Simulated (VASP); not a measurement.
# Cr (Fm-3m) in VASP: notebook

Runs on Cr. Level: PBE. Tasks: single point.

Everything below comes from runs of VASP 6.6.1. Logs are shortened: lines on timing, memory, paths and dates and some standing lists are left out, and cuts for length are marked.

## 1. The cell of the first run

The structure is cubic, space group Fm-3m (No. 225). The conventional cell has a = 3.573 Å, b = 3.573 Å, c = 3.573 Å, α = 90.00°, β = 90.00°, γ = 90.00°. Within 3.3 Å of Cr (site symmetry m-3m) lie 12 Cr at 2.53 Å.

This isn't the form of Cr at room conditions, which is bcc.

## 2. Single point, PBE, collinear spin, ferromagnetic start (11.41 Å³/atom)

INCAR reads:

```
ALGO = Normal
EDIFF = 1E-7
ENCUT = 520
GGA = PE
ISIF = 2
ISMEAR = -1
ISPIN = 2
LASPH = T
LCHARG = F
LMAXMIX = 4
LORBIT = 11
LREAL = F
LWAVE = F
MAGMOM = 3
NBANDS = 16
NELM = 150
PREC = Accurate
SIGMA = 0.05
```

KPOINTS reads:

```
k-points
0
Gamma
  20 20 20
```

POSCAR reads:

```
Cr
1.0
    0.0000000000      1.7866194557      1.7866194557
    1.7866194557      0.0000000000      1.7866194557
    1.7866194557      1.7866194557      0.0000000000
Cr
1
Direct
    0.0000000000      0.0000000000      0.0000000000
```

Potentials or basis: VASP PAW PBE potentials, release 64 (Cr_pv).

Launch:

```console
cat potpaw_PBE.64/Cr_pv/POTCAR > POTCAR
mpirun -np 1 vasp_std > vasp.out
```

OUTCAR:

```text
EDIFF = 1E-7
   ENCUT = 520
   GGA = PE
   ISIF = 2
   ISMEAR = -1
   ISPIN = 2
   LASPH = T
   LORBIT = 11
   LREAL = F
   NELM = 150
   PREC = Accurate

 ion  position               nearest neighbor table
   1  0.000  0.000  0.000-

  LATTYP: Found a face centered cubic cell.
 ALAT       =     3.5732389114

  Lattice vectors:

 A1 = (   0.0000000000,   1.7866194557,   1.7866194557)
 A2 = (   1.7866194557,   0.0000000000,   1.7866194557)
 A3 = (   1.7866194557,   1.7866194557,   0.0000000000)

Analysis of symmetry for initial positions (statically):
=====================================================================
 Subroutine PRICEL returns:
 Original cell was already a primitive cell.

 Routine SETGRP: Setting up the symmetry group for a
 face centered cubic supercell.

 Subroutine GETGRP returns: Found 48 space group operations
 (whereof 48 operations were pure point group operations)
 out of a pool of 48 trial point group operations.

The static configuration has the point symmetry O_h .

Analysis of symmetry for dynamics (positions and initial velocities):
=====================================================================
 Subroutine PRICEL returns:
 Original cell was already a primitive cell.

 Routine SETGRP: Setting up the symmetry group for a
 face centered cubic supercell.

 Subroutine GETGRP returns: Found 48 space group operations
 (whereof 48 operations were pure point group operations)
 out of a pool of 48 trial point group operations.

The dynamic configuration has the point symmetry O_h .

Analysis of structural, dynamic, and magnetic symmetry:
=====================================================================
 Subroutine PRICEL returns:
 Original cell was already a primitive cell.

 Routine SETGRP: Setting up the symmetry group for a
 face centered cubic supercell.

 Subroutine GETGRP returns: Found 48 space group operations
 (whereof 48 operations were pure point group operations)
 out of a pool of 48 trial point group operations.

The overall configuration has the point symmetry O_h .

 Subroutine INISYM returns: Found 48 space group operations
 (whereof 48 operations are pure point group operations),
 and found     1 'primitive' translations

----------------------------------------------------------------------------------------

                                     Primitive cell

  volume of cell :      11.4058

  direct lattice vectors                    reciprocal lattice vectors
     0.000000000  1.786619456  1.786619456    -0.279858141  0.279858141  0.279858141
     1.786619456  0.000000000  1.786619456     0.279858141 -0.279858141  0.279858141
     1.786619456  1.786619456  0.000000000     0.279858141  0.279858141 -0.279858141

  length of vectors
     2.526661465  2.526661465  2.526661465     0.484728520  0.484728520  0.484728520

  position of ions in fractional coordinates (direct lattice)
     0.000000000  0.000000000  0.000000000

  ion indices of the primitive-cell ions
   primitive index   ion index
                 1           1

----------------------------------------------------------------------------------------

 KPOINTS: k-points

Automatic generation of k-mesh.
 Grid dimensions read from file:
 generate k-points for:   20   20   20

 Generating k-lattice:

  Cartesian coordinates                     Fractional coordinates (reciprocal lattice)
    -0.013992907  0.013992907  0.013992907     0.050000000  0.000000000  0.000000000
     0.013992907 -0.013992907  0.013992907     0.000000000  0.050000000  0.000000000
     0.013992907  0.013992907 -0.013992907     0.000000000  0.000000000  0.050000000

  Length of vectors
     0.024236426  0.024236426  0.024236426

  Shift w.r.t. Gamma in fractional coordinates (k-lattice)
     0.000000000  0.000000000  0.000000000

 Subroutine IBZKPT returns following result:
 ===========================================

 Found    256 irreducible k-points:

 Following reciprocal coordinates:
            Coordinates               Weight
  0.000000  0.000000  0.000000      1.000000
  0.050000  0.000000  0.000000      8.000000
  0.100000  0.000000  0.000000      8.000000
  0.150000  0.000000  0.000000      8.000000
  0.200000  0.000000  0.000000      8.000000
  0.250000  0.000000  0.000000      8.000000
[... 16 lines left out ...]
 -0.400000  0.050000  0.000000     24.000000
 -0.350000  0.050000  0.000000     24.000000
 [... further k-points ...]
   k-points           NKPTS =    256   k-points in BZ     NKDIM =    256   number of bands    NBANDS=     16
   number of dos      NEDOS =    301   number of ions     NIONS =      1
   total plane-waves  NPLWV =   8000
   dimension x,y,z NGX =    20 NGY =   20 NGZ =   20
   dimension x,y,z NGXF=    40 NGYF=   40 NGZF=   40
   ions per type =               1
   NGX,Y,Z   is equivalent  to a cutoff of  13.16, 13.16, 13.16 a.u.
   NGXF,Y,Z  is equivalent  to a cutoff of  26.32, 26.32, 26.32 a.u.
 SYSTEM =  unknown system
   PREC   = accura    normal or accurate (medium, high low for compatibility)
   ISTART =      0    job   : 0-new  1-cont  2-samecut
   ICHARG =      2    charge: 1-file 2-atom 10-const
   ISPIN  =      2    spin polarized calculation?
   LNONCOLLINEAR =      F non collinear calculations
   LSORBIT =      F    spin-orbit coupling
   LASPH  =      T    aspherical Exc in radial PAW
   ENCUT  =  520.0 eV  38.22 Ry    6.18 a.u.   4.70  4.70  4.70*2*pi/ulx,y,z
   NELM   =    150;   NELMIN=  2; NELMDL= -5     # of ELM steps
   EDIFF  = 0.1E-06   stopping-criterion for ELM
   LREAL  =      F    real-space projection
   EDIFFG = 0.1E-05   stopping-criterion for IOM
   NSW    =      0    number of steps for IOM
   IBRION =     -1    ionic relax: 0-MD 1-quasi-New 2-CG
   NFREE  =      0    steps in history (QN), initial steepest desc. (CG)
   ISIF   =      2    stress and relaxation
   ISYM   =      2    0-nonsym 1-usesym 2-fastsym
   POTIM  = 0.5000    time-step for ionic-motion
   TEBEG  =    0.0;   TEEND  =   0.0 temperature during run
   PSTRESS=    0.0 pullay stress
   NELECT =      12.0000    total number of electrons
   NUPDOWN=      -1.0000    fix difference up-down
   EMIN   =  10.00;   EMAX   =-10.00  energy-range for DOS
   EFERMI =   0.00;   METHOD = LEGACY
   ISMEAR =    -1;   SIGMA  =   0.05  broadening in eV -4-tet -1-fermi 0-gaus
   EFERMI_NEDOS =   21; number of points for ismear=-14 and -15
   IALGO  =     38    algorithm
   IMIX   =      4    mixing-type and parameters
     AMIX     =   0.40;   BMIX     =  1.00
     AMIX_MAG =   1.60;   BMIX_MAG =  1.00
  volume/ion in A,a.u.               =      11.41        76.97
  Fermi-wavevector in a.u.,A,eV,Ry     =   1.665047  3.146483 37.720545  2.772382
  Thomas-Fermi vector in A             =   2.751485
   LORBIT       =     11    0 simple, 1 ext, 2 COOP (PROOUT), +10 PAW based schemes
   GGA     = PE    functional components
   LHFCALC =     F    Hartree Fock is set to
   AEXX    =    0.0000 exact exchange contribution
   IVDW    =     0    specifies the selected vdW correction
   LEPSILON=     F    determine dielectric tensor
   LRPA    =     F    only Hartree local field effects (RPA)
 spin polarized calculation
  energy-cutoff  :      520.00
  volume of cell :       11.41
 maximum number of plane-waves:       331
   NGX =  9   NGY =  9   NGZ =  9

 number of electron      12.0000004 magnetization      -0.0014099

 number of electron      12.0000004 magnetization       0.0000059

 Free energy of the ion-electron system (eV)
  ---------------------------------------------------
  ext. energy  EPLUGINS =         0.00000000
  ---------------------------------------------------
  free energy    TOTEN  =        -9.11664835 eV

  energy without entropy =       -9.10262578  energy(sigma->0) =       -9.10963706

 E-fermi :  10.8945     XC(G=0): -13.7310

 val. band max:       10.8815418868   @ k =   0.4500   0.1500   0.0500
 cond. band min:      10.8997770760   @ k =  -0.3500   0.4500   0.1000
 fundamental gap:      0.0182351893
 Fermi energy:        10.8944637380

 spin component 1

 k-point     1 :       0.0000    0.0000    0.0000
  band No.  band energies     occupation
      1     -31.3945      1.00000
      2     -31.3945      1.00000
      3     -31.3945      1.00000
      4       3.2611      1.00000
      5      10.4396      0.99989
      6      10.4396      0.99989
[... 8 lines left out ...]
     15      41.8850      0.00000
     16      42.8617      0.00000

 k-point     2 :       0.0500    0.0000    0.0000
  band No.  band energies     occupation
      1     -31.4190      1.00000
      2     -31.3975      1.00000
      3     -31.3975      1.00000
      4       3.3667      1.00000
      5      10.3876      0.99996
      6      10.4757      0.99977
[... 8 lines left out ...]
     15      42.2207      0.00000
     16      42.8463      0.00000
[... 387 lines left out ...]
      5      10.2969      0.99999
      6      10.4257      0.99992
[... 8 lines left out ...]
     15      39.6180      0.00000
     16      40.2692      0.00000

 k-point    24 :      -0.3500    0.0500    0.0000
  band No.  band energies     occupation
      1     -32.1948      1.00000
      2     -31.5226      1.00000
      3     -31.4910      1.00000
      4       6.7115      1.00000
      5      10.3209      0.99999
      6      10.4621      0.99982
[... 8 lines left out ...]
     15      39.4132      0.00000
     16      40.3188      0.00000

 [... further k-points ...]

 spin component 2

 k-point     1 :       0.0000    0.0000    0.0000
  band No.  band energies     occupation
      1     -31.3945      1.00000
      2     -31.3945      1.00000
      3     -31.3945      1.00000
      4       3.2611      1.00000
      5      10.4396      0.99989
      6      10.4396      0.99989
[... 8 lines left out ...]
     15      41.8850      0.00000
     16      42.8618      0.00000

 k-point     2 :       0.0500    0.0000    0.0000
  band No.  band energies     occupation
      1     -31.4190      1.00000
      2     -31.3975      1.00000
      3     -31.3975      1.00000
      4       3.3667      1.00000
      5      10.3876      0.99996
      6      10.4757      0.99977
[... 8 lines left out ...]
     15      42.2207      0.00000
     16      42.8463      0.00000
[... 387 lines left out ...]
      5      10.2969      0.99999
      6      10.4258      0.99992
[... 8 lines left out ...]
     15      39.6180      0.00000
     16      40.2692      0.00000

 k-point    24 :      -0.3500    0.0500    0.0000
  band No.  band energies     occupation
      1     -32.1948      1.00000
      2     -31.5225      1.00000
      3     -31.4910      1.00000
      4       6.7115      1.00000
      5      10.3209      0.99999
      6      10.4621      0.99982
[... 8 lines left out ...]
     15      39.4132      0.00000
     16      40.3188      0.00000

 [... further k-points ...]

------------------------ aborting loop because EDIFF is reached ----------------------------------------

  FORCE on cell =-STRESS in cart. coord.  units (eV):
  Direction    XX          YY          ZZ          XY          YZ          ZX
  --------------------------------------------------------------------------------------
  -------------------------------------------------------------------------------------
  Total        0.7155706      0.7155706      0.7155706      0.0000000      0.0000000      0.0000000
  in kB      100.5163932    100.5163932    100.5163932      0.0000000      0.0000000      0.0000000
  external PRESSURE =     100.5163932 kB  Pullay stress =       0.0000000 kB

 VOLUME and BASIS-vectors are now :
 -----------------------------------------------------------------------------
  energy-cutoff  :      520.00
  volume of cell :       11.41
      direct lattice vectors                 reciprocal lattice vectors
     0.000000000  1.786619456  1.786619456    -0.279858141  0.279858141  0.279858141
     1.786619456  0.000000000  1.786619456     0.279858141 -0.279858141  0.279858141
     1.786619456  1.786619456  0.000000000     0.279858141  0.279858141 -0.279858141

 POSITION                                       TOTAL-FORCE (eV/Angst)
 -----------------------------------------------------------------------------------
      0.00000      0.00000      0.00000         0.000000      0.000000      0.000000
 -----------------------------------------------------------------------------------
    total drift:                                0.000000     -0.000000      0.000000

  FREE ENERGIE OF THE ION-ELECTRON SYSTEM (eV)
  ---------------------------------------------------
  free  energy   TOTEN  =        -9.1166483461 eV

  energy  without entropy=       -9.1026257807  energy(sigma->0) =       -9.10963706

 total charge

# of ion       s       p       d       tot
------------------------------------------
    1        0.456   6.396   4.248  11.101

 magnetization (x)

# of ion       s       p       d       tot
------------------------------------------
    1        0.000  -0.000   0.000   0.000
```

Run time: 2.1 min. Hardware: 1 thread of Intel Xeon Platinum 8259CL at 2.50GHz (Skylake/Cascade Lake), shared host; peak memory 0.19 GiB.

Results:

- Free energy: -9.1166 eV
- Pressure: 10.1 GPa
- Band gap on the k mesh: zero (filled and empty bands overlap)
- Net moment: 0.00 μB per cell
- Valence electrons inside the program's atomic spheres: Cr 11.10

Levels at points of the mesh, in eV from the Fermi level:
Spin up:
| k point | band 2 | band 3 | band 4 | band 5 | band 6 | band 7 | band 8 | band 9 | band 10 | band 11 |
| --- | --- | --- | --- | --- | --- | --- | --- | --- | --- | --- |
| (0.00, 0.00, 0.00) | -42.29 | -42.29 | -7.63 | -0.45 | -0.45 | -0.45 | 1.41 | 1.41 | 7.58 | 20.07 |
| (0.50, 0.00, 0.00) | -42.41 | -42.41 | -4.06 | -0.59 | -0.59 | 0.92 | 2.68 | 2.68 | 7.57 | 9.86 |
| (0.50, 0.50, 0.00) | -42.62 | -42.62 | -4.33 | -3.46 | 2.65 | 3.01 | 3.01 | 3.91 | 7.57 | 12.89 |
Spin down:
```
           k point  band 4  band 5  band 6  band 7  band 8  band 9
(0.00, 0.00, 0.00)   -7.63   -0.45   -0.45   -0.45    1.41    1.41
(0.50, 0.00, 0.00)   -4.06   -0.59   -0.59    0.92    2.68    2.68
(0.50, 0.50, 0.00)   -4.33   -3.46    2.65    3.01    3.01    3.91
```

Caveat: the cell stands under pressure; the moments typed at the start vanished in this run.

[end of part 1 of 3]
